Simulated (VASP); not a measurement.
# HgS in VASP: single point with PBE

Aim: the single point of HgS with PBE.

Everything below comes from runs of VASP 6.6.1. Logs are shortened: lines on timing, memory, paths and dates and some standing lists are left out, and cuts for length are marked.

## 1. The cell of the first run

The cell holds a slab with vacuum, 8 atoms: a = 4.196 Å, b = 4.196 Å, c = 26.166 Å, α = 90.00°, β = 90.00°, γ = 120.00°.

## 2. Single point, PBE

File INCAR:

```
SYSTEM = HgS
  PREC = Accurate
  ENCUT = 520
  EDIFF = 1E-7
  ISMEAR = -1
  SIGMA = 0.05
  LREAL = .FALSE.
  LASPH = .TRUE.
  NELM = 80
  ALGO = Normal
  ISIF = 2
  LWAVE = .FALSE.
  LCHARG = .FALSE.
  LDIPOL = .TRUE.
  IDIPOL = 3
  DIPOL = 0.5 0.5 0.500
  GGA = PE
  NBANDS = 46
```

File KPOINTS:

```
Automatic mesh
0
G
  7 7 1
  0 0 0
```

File POSCAR:

```
HgS
1.0
    4.1963562851      0.0000000000      0.0000000000
   -2.0981781425      3.6341511462      0.0000000000
    0.0000000000      0.0000000000     26.1658557357
S Hg
4 4
Direct
    0.3333333300      0.6666666600      0.2866330869
    0.6666666700      0.3333333400      0.4179158800
    0.3333333300      0.6666666600      0.5491986731
    0.6666666700      0.3333333400      0.6804814662
    0.6666666700      0.3333333400      0.3195185338
    0.3333333300      0.6666666600      0.4508013269
    0.6666666700      0.3333333400      0.5820841200
    0.3333333300      0.6666666600      0.7133669131
```

Potentials or basis: VASP PAW PBE potentials, release 64 (S, Hg).

On the command line:

```
$ cat potpaw_PBE.64/S/POTCAR potpaw_PBE.64/Hg/POTCAR > POTCAR
$ mpirun -np 1 vasp_std > vasp.out
```

OUTCAR:

```text
SYSTEM = HgS
   PREC = Accurate
   ENCUT = 520
   EDIFF = 1E-7
   ISMEAR = -1
   LREAL = .FALSE.
   LASPH = .TRUE.
   NELM = 80
   ISIF = 2
   GGA = PE

 ion  position               nearest neighbor table
   1  0.333  0.667  0.287-   5 2.57   5 2.57   5 2.57
   2  0.667  0.333  0.418-   6 2.57   6 2.57   6 2.57   5 2.57
   3  0.333  0.667  0.549-   7 2.57   7 2.57   7 2.57   6 2.57
   4  0.667  0.333  0.680-   8 2.57   8 2.57   8 2.57   7 2.57
   5  0.667  0.333  0.320-   1 2.57   1 2.57   1 2.57   2 2.57
   6  0.333  0.667  0.451-   2 2.57   2 2.57   2 2.57   3 2.57
   7  0.667  0.333  0.582-   3 2.57   3 2.57   3 2.57   4 2.57
   8  0.333  0.667  0.713-   4 2.57   4 2.57   4 2.57

  LATTYP: Found a hexagonal cell.
 ALAT       =     4.1963562851
 C/A-ratio  =     6.2353751584

  Lattice vectors:

 A1 = (   4.1963562851,   0.0000000000,   0.0000000000)
 A2 = (  -2.0981781425,   3.6341511462,   0.0000000000)
 A3 = (   0.0000000000,   0.0000000000,  26.1658557357)

Analysis of symmetry for initial positions (statically):
=====================================================================
 Subroutine PRICEL returns:
 Original cell was already a primitive cell.

 Routine SETGRP: Setting up the symmetry group for a
 hexagonal supercell.

 Subroutine GETGRP returns: Found  6 space group operations
 (whereof  6 operations were pure point group operations)
 out of a pool of 24 trial point group operations.

The static configuration has the point symmetry C_3v.

Analysis of symmetry for dynamics (positions and initial velocities):
=====================================================================
 Subroutine PRICEL returns:
 Original cell was already a primitive cell.

 Routine SETGRP: Setting up the symmetry group for a
 hexagonal supercell.

 Subroutine GETGRP returns: Found  6 space group operations
 (whereof  6 operations were pure point group operations)
 out of a pool of 24 trial point group operations.

The dynamic configuration has the point symmetry C_3v.

 Subroutine INISYM returns: Found  6 space group operations
 (whereof  6 operations are pure point group operations),
 and found     1 'primitive' translations

----------------------------------------------------------------------------------------

                                     Primitive cell

  volume of cell :     399.0344

  direct lattice vectors                    reciprocal lattice vectors
     4.196356285  0.000000000  0.000000000     0.238301977  0.137583711  0.000000000
    -2.098178143  3.634151146  0.000000000     0.000000000  0.275167421  0.000000000
     0.000000000  0.000000000 26.165855736     0.000000000  0.000000000  0.038217745

  length of vectors
     4.196356285  4.196356285 26.165855736     0.275167421  0.275167421  0.038217745

  position of ions in fractional coordinates (direct lattice)
     0.333333330  0.666666660  0.286633087
     0.666666670  0.333333340  0.417915880
     0.333333330  0.666666660  0.549198673
     0.666666670  0.333333340  0.680481466
     0.666666670  0.333333340  0.319518534
     0.333333330  0.666666660  0.450801327
     0.666666670  0.333333340  0.582084120
     0.333333330  0.666666660  0.713366913

  ion indices of the primitive-cell ions
   primitive index   ion index
                 1           1
                 2           2
                 3           3
                 4           4
                 5           5
                 6           6
                 7           7
                 8           8

----------------------------------------------------------------------------------------

 KPOINTS: Automatic mesh

Automatic generation of k-mesh.
 Grid dimensions read from file:
 generate k-points for:    7    7    1

 Generating k-lattice:

  Cartesian coordinates                     Fractional coordinates (reciprocal lattice)
     0.034043140  0.019654816  0.000000000     0.142857143  0.000000000  0.000000000
     0.000000000  0.039309632  0.000000000     0.000000000  0.142857143  0.000000000
     0.000000000  0.000000000  0.038217745     0.000000000  0.000000000  1.000000000

  Length of vectors
     0.039309632  0.039309632  0.038217745

  Shift w.r.t. Gamma in fractional coordinates (k-lattice)
     0.000000000  0.000000000  0.000000000

 Subroutine IBZKPT returns following result:
 ===========================================

 Found      8 irreducible k-points:

 Following reciprocal coordinates:
            Coordinates               Weight
  0.000000  0.000000  0.000000      1.000000
  0.142857  0.000000  0.000000      6.000000
  0.285714 -0.000000  0.000000      6.000000
  0.428571  0.000000  0.000000      6.000000
  0.142857  0.142857  0.000000      6.000000
  0.285714  0.142857  0.000000     12.000000
  0.428571  0.142857  0.000000      6.000000
  0.285714  0.285714  0.000000      6.000000
   k-points           NKPTS =      8   k-points in BZ     NKDIM =      8   number of bands    NBANDS=     46
   number of dos      NEDOS =    301   number of ions     NIONS =      8
   total plane-waves  NPLWV = 200704
   dimension x,y,z NGX =    32 NGY =   32 NGZ =  196
   dimension x,y,z NGXF=    64 NGYF=   64 NGZF=  392
   ions per type =               4   4
   NGX,Y,Z   is equivalent  to a cutoff of  12.68, 12.68, 12.45 a.u.
   NGXF,Y,Z  is equivalent  to a cutoff of  25.35, 25.35, 24.91 a.u.
 SYSTEM =  HgS
   PREC   = accura    normal or accurate (medium, high low for compatibility)
   ISTART =      0    job   : 0-new  1-cont  2-samecut
   ICHARG =      2    charge: 1-file 2-atom 10-const
   ISPIN  =      1    spin polarized calculation?
   LNONCOLLINEAR =      F non collinear calculations
   LSORBIT =      F    spin-orbit coupling
   LASPH  =      T    aspherical Exc in radial PAW
   ENCUT  =  520.0 eV  38.22 Ry    6.18 a.u.   7.80  7.80 48.65*2*pi/ulx,y,z
   NELM   =     80;   NELMIN=  2; NELMDL= -5     # of ELM steps
   EDIFF  = 0.1E-06   stopping-criterion for ELM
   LREAL  =      F    real-space projection
   EDIFFG = 0.1E-05   stopping-criterion for IOM
   NSW    =      0    number of steps for IOM
   IBRION =     -1    ionic relax: 0-MD 1-quasi-New 2-CG
   NFREE  =      0    steps in history (QN), initial steepest desc. (CG)
   ISIF   =      2    stress and relaxation
   ISYM   =      2    0-nonsym 1-usesym 2-fastsym
   POTIM  = 0.5000    time-step for ionic-motion
   TEBEG  =    0.0;   TEEND  =   0.0 temperature during run
   PSTRESS=    0.0 pullay stress
   NELECT =      72.0000    total number of electrons
   NUPDOWN=      -1.0000    fix difference up-down
   EMIN   =  10.00;   EMAX   =-10.00  energy-range for DOS
   EFERMI =   0.00;   METHOD = LEGACY
   ISMEAR =    -1;   SIGMA  =   0.05  broadening in eV -4-tet -1-fermi 0-gaus
   EFERMI_NEDOS =   21; number of points for ismear=-14 and -15
   IALGO  =     38    algorithm
   IMIX   =      4    mixing-type and parameters
     AMIX     =   0.40;   BMIX     =  1.00
     AMIX_MAG =   1.60;   BMIX_MAG =  1.00
  volume/ion in A,a.u.               =      49.88       336.60
  Fermi-wavevector in a.u.,A,eV,Ry     =   0.925086  1.748160 11.643656  0.855785
  Thomas-Fermi vector in A             =   2.050902
   LORBIT       =      0    0 simple, 1 ext, 2 COOP (PROOUT), +10 PAW based schemes
   GGA     = PE    functional components
   LHFCALC =     F    Hartree Fock is set to
   AEXX    =    0.0000 exact exchange contribution
   IVDW    =     0    specifies the selected vdW correction
   LEPSILON=     F    determine dielectric tensor
   LRPA    =     F    only Hartree local field effects (RPA)
 non-spin polarized calculation
  energy-cutoff  :      520.00
  volume of cell :      399.03
 maximum number of plane-waves:     10783
 NGX is ok and might be reduce to    32

 dipolmoment           0.000000      0.000000      0.016029 electrons x Angstroem

 number of electron      72.0000001 magnetization

 dipolmoment           0.000000      0.000000     -0.274542 electrons x Angstroem

 Free energy of the ion-electron system (eV)
  ---------------------------------------------------
  ext. energy  EPLUGINS =         0.00000000
  ---------------------------------------------------
  free energy    TOTEN  =       -16.91140765 eV

  energy without entropy =      -16.88292924  energy(sigma->0) =      -16.89716845

 E-fermi :  -1.3627     XC(G=0):  -5.2545

 val. band max:       -1.4047412070   @ k =   0.1429   0.0000   0.0000
 cond. band min:      -1.3006919192   @ k =   0.1429   0.1429   0.0000
 fundamental gap:      0.1040492878
 Fermi energy:        -1.3627080121

 k-point     1 :       0.0000    0.0000    0.0000
  band No.  band energies     occupation
      1     -15.2826      2.00000
      2     -14.6343      2.00000
      3     -14.0349      2.00000
      4     -13.0789      2.00000
      5      -9.2485      2.00000
      6      -9.2485      2.00000
[... 38 lines left out ...]
     45       3.9400      0.00000
     46       4.1723      0.00000

 k-point     2 :       0.1429    0.0000    0.0000
  band No.  band energies     occupation
      1     -15.2186      2.00000
      2     -14.5727      2.00000
      3     -13.9751      2.00000
      4     -13.0164      2.00000
      5      -9.2237      2.00000
      6      -9.1938      2.00000
[... 38 lines left out ...]
     45       4.0132      0.00000
     46       4.2425      0.00000

 k-point     3 :       0.2857   -0.0000    0.0000
  band No.  band energies     occupation
      1     -15.0714      2.00000
      2     -14.4315      2.00000
      3     -13.8380      2.00000
      4     -12.8735      2.00000
      5      -9.1367      2.00000
      6      -9.0751      2.00000
[... 234 lines left out ...]
     45       4.3256      0.00000
     46       4.4842      0.00000

 k-point     8 :       0.2857    0.2857    0.0000
  band No.  band energies     occupation
      1     -14.9027      2.00000
      2     -14.2703      2.00000
      3     -13.6817      2.00000
      4     -12.7113      2.00000
      5      -9.0161      2.00000
      6      -8.8286      2.00000
[... 38 lines left out ...]
     45       4.3305      0.00000
     46       4.5201      0.00000

------------------------ aborting loop because EDIFF is reached ----------------------------------------

 vacuum level on the upper side and lower side of the slab       (xc-potential included)        -1.764         1.444

  FORCE on cell =-STRESS in cart. coord.  units (eV):
  Direction    XX          YY          ZZ          XY          YZ          ZX
  --------------------------------------------------------------------------------------
  -------------------------------------------------------------------------------------
  Total        0.7404493      0.7404493      3.0962487      0.0000000      0.0000000      0.0000000
  in kB        2.9730050      2.9730050     12.4318609      0.0000000      0.0000000      0.0000000
  external PRESSURE =       6.1259569 kB  Pullay stress =       0.0000000 kB

 VOLUME and BASIS-vectors are now :
 -----------------------------------------------------------------------------
  energy-cutoff  :      520.00
  volume of cell :      399.03
      direct lattice vectors                 reciprocal lattice vectors
     4.196356285  0.000000000  0.000000000     0.238301977  0.137583711  0.000000000
    -2.098178143  3.634151146  0.000000000     0.000000000  0.275167421  0.000000000
     0.000000000  0.000000000 26.165855736     0.000000000  0.000000000  0.038217745

 POSITION                                       TOTAL-FORCE (eV/Angst)
 -----------------------------------------------------------------------------------
      0.00000      2.42277      7.50000        -0.000000      0.000000      0.189090
      2.09818      1.21138     10.93513         0.000000      0.000000      0.535735
      0.00000      2.42277     14.37025         0.000000      0.000000      0.426633
      2.09818      1.21138     17.80538        -0.000000      0.000000      0.939334
      2.09818      1.21138      8.36048         0.000000     -0.000000     -0.708363
      0.00000      2.42277     11.79560        -0.000000      0.000000     -0.456893
      2.09818      1.21138     15.23073         0.000000      0.000000     -0.473573
      0.00000      2.42277     18.66586        -0.000000      0.000000     -0.451963
 -----------------------------------------------------------------------------------
    total drift:                               -0.000000     -0.000001      0.000130

  FREE ENERGIE OF THE ION-ELECTRON SYSTEM (eV)
  ---------------------------------------------------
  free  energy   TOTEN  =       -16.9114076541 eV

  energy  without entropy=      -16.8829292433  energy(sigma->0) =      -16.89716845

 vacuum level on the upper side and lower side of the slab         1.919         5.192
```

It took 4.8 min on 1 thread of Intel Xeon 6975P-C (Granite Rapids), shared host; peak memory 0.53 GiB.

Results:

```
Free energy            : -16.9114 eV
Largest force          : 0.939 eV/Å
Band gap on the k mesh : zero (bands 36 and 37 overlap by 0.29 eV)
```

Forces on the atoms (eV/Å):
```
S    0.000  0.000  0.189
S    0.000  0.000  0.536
S    0.000  0.000  0.427
S    0.000  0.000  0.939
Hg   0.000  0.000 -0.708
Hg   0.000  0.000 -0.457
Hg   0.000  0.000 -0.474
Hg   0.000  0.000 -0.452
```

Levels at points of the mesh, in eV from the Fermi level:
```csv
k point,band 34,band 35,band 36,band 37,band 38,band 39
"(0.00, 0.00, 0.00)",-0.42,-0.11,0.36,0.36,0.60,1.16
```

Caveat: spin-orbit coupling is left out, which moves the levels of the heavy elements.

The gap in the log of VASP goes by the Fermi energy; the results here count the filled bands.